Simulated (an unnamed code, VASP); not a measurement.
## CuSi15: VASP beside the unnamed code

The input INCAR:

```
PREC = Accurate
ENCUT = 520
EDIFF = 1E-6
ISMEAR = 0
SIGMA = 0.05
LREAL = Auto
LASPH = True
NELM = 150
ALGO = Normal
ISIF = 2
LWAVE = False
LCHARG = False
ISPIN = 2
MAGMOM = 3 0 0 0 0 0 0 0 0 0 0 0 0 0 0 0
LORBIT = 11
LMAXMIX = 4
LDAU = True
LDAUTYPE = 2
LDAUL = 2 -1
LDAUU = 5 0
LDAUJ = 0 0
LDAUPRINT = 1
GGA = PS
IBRION = 2
NSW = 50
EDIFFG = -0.03
KPAR = 2
```

File KPOINTS:

```
Automatic mesh
0
Gamma
  3 3 3
```

POSCAR

```
CuSi15
1.0
    0.0000000000      5.4370000000      5.4370000000
    5.4370000000      0.0000000000      5.4370000000
    5.4370000000      5.4370000000      0.0000000000
Cu Si
1 15
Direct
    0.0000000000      0.0000000000      0.0000000000
    0.0000000000      0.0000000000      0.5000000000
    0.0000000000      0.5000000000      0.0000000000
    0.0000000000      0.5000000000      0.5000000000
    0.5000000000      0.0000000000      0.0000000000
    0.5000000000      0.0000000000      0.5000000000
    0.5000000000      0.5000000000      0.0000000000
    0.5000000000      0.5000000000      0.5000000000
    0.1250000000      0.1250000000      0.1250000000
    0.1250000000      0.1250000000      0.6250000000
    0.1250000000      0.6250000000      0.1250000000
    0.1250000000      0.6250000000      0.6250000000
    0.6250000000      0.1250000000      0.1250000000
    0.6250000000      0.1250000000      0.6250000000
    0.6250000000      0.6250000000      0.1250000000
    0.6250000000      0.6250000000      0.6250000000
```

Input for the unnamed code:

```yaml
crystal:
  lattice:
    - [0.0, 5.437, 5.437]
    - [5.437, 0.0, 5.437]
    - [5.437, 5.437, 0.0]
  atoms:
    - { symbol: Cu, position: [0.0, 0.0, 0.0], spin: 3.0 }
    - { symbol: Si, position: [0.0, 0.0, 0.5] }
    - { symbol: Si, position: [0.0, 0.5, 0.0] }
    - { symbol: Si, position: [0.0, 0.5, 0.5] }
    - { symbol: Si, position: [0.5, 0.0, 0.0] }
    - { symbol: Si, position: [0.5, 0.0, 0.5] }
    - { symbol: Si, position: [0.5, 0.5, 0.0] }
    - { symbol: Si, position: [0.5, 0.5, 0.5] }
    - { symbol: Si, position: [0.125, 0.125, 0.125] }
    - { symbol: Si, position: [0.125, 0.125, 0.625] }
    - { symbol: Si, position: [0.125, 0.625, 0.125] }
    - { symbol: Si, position: [0.125, 0.625, 0.625] }
    - { symbol: Si, position: [0.625, 0.125, 0.125] }
    - { symbol: Si, position: [0.625, 0.125, 0.625] }
    - { symbol: Si, position: [0.625, 0.625, 0.125] }
    - { symbol: Si, position: [0.625, 0.625, 0.625] }
basis:
  ecutwfc: 420
  ecutrho_ratio: 4
kpoints:
  mp_grid: { grid: [3, 3, 3] }
hamiltonian:
  xc: pbesol
  hubbard: { sites: [{ species: Cu, l: d, u_eff: 5.0 }] }
scf:
  occupations: { method: gaussian, width: 0.05 }
  lower_state_search: "off"
output:
  forces: true
  stress: true
  eigenvalues: true
  populations: true
magnetization:
  spin_polarized: true
relax:
  f_tol: 0.03
  max_steps: 30
```

Alike in both runs: task relaxation of the atoms; functional PBEsol; k mesh 3 × 3 × 3; occupations gaussian, width 0.05 eV; collinear spin; Hubbard terms Cu d U = 5.0 eV.

|  | VASP | unnamed code |
| --- | --- | --- |
| version | VASP 6.6.1 | unnamed code |
| potentials or method | VASP PAW PBE potentials, release 64 (Cu, Si) | scalar-relativistic, plane waves, PAW |
| plane-wave cutoff (eV) | 520 | 420 |
| valence electrons in the cell | 71 | 79 |

```tsv
	VASP	unnamed code	unnamed code less VASP
gap on the k mesh at the Fermi level, each at its own relaxed structure (eV)	none	none	-
net moment per atom (μB)	0.00	0.00	0.000
```

VASP's potentials were made for PBE, not for PBEsol. The programs project onto different local orbitals, so the same U acts differently, and such runs can settle in different states. A gap of «none» marks a metal or a gap that the smearing closes. VASP's potentials hold 71 valence electrons a cell and the unnamed code's 79, so a difference there can come from the potentials and not from the codes. The unnamed code's warnings: filled band counts differ across k points, seeded moment not kept, stress scf threshold loose.

Cost of the runs:

|  | VASP | unnamed code |
| --- | --- | --- |
| wall time | not given | 15 s |
| run on | 2 cores (one MPI rank each) | 4 threads |
| processor | Intel Xeon Platinum 8488C (Sapphire Rapids) | Intel Xeon Platinum 8559C (Emerald Rapids) |
| launch command | `mpirun -np 2 vasp_std > vasp.out` | `dft run input.yaml --threads 4 --pin off --max-ram 8192MiB --backend cpu --events-out ev --progress --plain --runs-dir out` |

Each time is that of a single run on a shared host, so it is rough. The unnamed code's time covers its whole relaxation, of 3 steps. The unnamed code was a development build. These times show the scale of the cost.
